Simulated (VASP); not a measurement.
Runs of VASP 6.6.1 on Sn. The structure is that of space group Fd-3m (No. 227), or close to it. The cells are those of the table. 

| cell | gap on the mesh (eV) | pressure (GPa) |
| --- | --- | --- |
| a = 4.522, b = 4.522, c = 4.452 Å, angles 60.5, 60.5, 59.0°, 2 atoms | none | (b) |
| a = 4.487, b = 4.487, c = 4.452 Å, angles 60.3, 60.3, 59.5°, 2 atoms | none | (a) |
| a = 4.728 Å, angles 60.0°, 2 atoms | none | -2.4 |
| a = 4.452 Å, angles 60.0°, 2 atoms | none | 6.2 |
| a = 4.487, b = 4.487, c = 4.521 Å, angles 59.7, 59.7, 60.5°, 2 atoms | - | 4.1 |

Alike in all rows: task single point; level PBEsol; potentials or basis VASP PAW PBE potentials, release 64 (Sn_d); no spin polarisation; k mesh 12 × 12 × 12; cutoff (eV) 520; smearing gaussian 0.15 eV.

Estimate the missing entries.

(a) 5.1; (b) 4.2.

Caveats: the PAW data sets were made with another functional, which shifts forces and pressure a little; spin-orbit coupling is left out, which moves the levels of the heavy elements; the cell stands under pressure (at least some runs).

A k mesh can miss the band edges, and the runs leave out spin-orbit coupling on Sn.

A gap of «none» marks levels without a gap at the run's occupations.

Run times: 5 timed runs behind this (PBEsol single point; inputs of 2 atoms) took 1.8 to 4.9 min of wall time each (median 4.6 min), on one MPI rank of Intel Xeon Platinum 8259CL (Skylake/Cascade Lake). Launch command: `mpirun -np 1 vasp_std > vasp.out`. The hosts were shared with other jobs.
